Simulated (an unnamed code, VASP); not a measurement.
## Two plane-wave programs on GaN

```
CELL_PARAMETERS angstrom
1.60921 -2.78724 0.00000
0.00000 0.00000 -5.24303
9.97713 5.01703 0.00000
ATOMIC_POSITIONS crystal
Ga 0.33333 0.00087 0.83333
Ga 0.98333 0.00087 0.08333
Ga 0.43333 0.00087 0.33333
Ga 0.88333 0.00087 0.58333
Ga 0.81667 0.50087 0.91667
Ga 0.46667 0.50087 0.16667
Ga 0.91667 0.50087 0.41667
Ga 0.36667 0.50087 0.66667
N 0.33333 0.62413 0.83333
N 0.98333 0.62413 0.08333
N 0.43333 0.62413 0.33333
N 0.88333 0.62413 0.58333
N 0.81667 0.12413 0.91667
N 0.46667 0.12413 0.16667
N 0.91667 0.12413 0.41667
N 0.36667 0.12413 0.66667
```

Alike in both runs: task single point; functional PBE; k mesh 8 × 5 × 3; occupations gaussian, width 0.05 eV; no spin polarisation.

```csv
,VASP,unnamed code
version,VASP 6.6.1,unnamed code
potentials or method,"VASP PAW PBE potentials, release 64 (Ga_d, N), cutoff 520 eV","scalar-relativistic, plane waves, PAW"
valence electrons in the cell,144,144
```

```csv
,VASP,unnamed code,unnamed code less VASP
gap on the k mesh at the Fermi level (eV),1.41,1.40,-0.003
least direct gap on the mesh (eV),1.41,1.40,-0.003
pressure (GPa),-0.5,-0.6,-0.09
"traceless stress, the component that is largest in VASP (GPa)",3.71,3.71,+0.002
rms of the force components (eV/Å),0.265,0.267,+0.0016
```

Atom by atom the forces differ by 0.003 eV/Å (rms over components).

How long it took:

|  | VASP | unnamed code |
| --- | --- | --- |
| wall time | not given | 36 s |
| run on | 1 core | 2 threads |
| processor | Intel Xeon Platinum 8488C (Sapphire Rapids) | Arm Neoverse V1 |
| launch command | `mpirun -np 1 vasp_std > vasp.out` | `dft run input.yaml --threads 2 --pin off --max-ram 5120MiB --backend cpu --events-out ev --progress --plain --runs-dir out` |

Each run was timed once on a shared host, so it is rough. A time includes anything else that the run computed. The unnamed code was a development build.
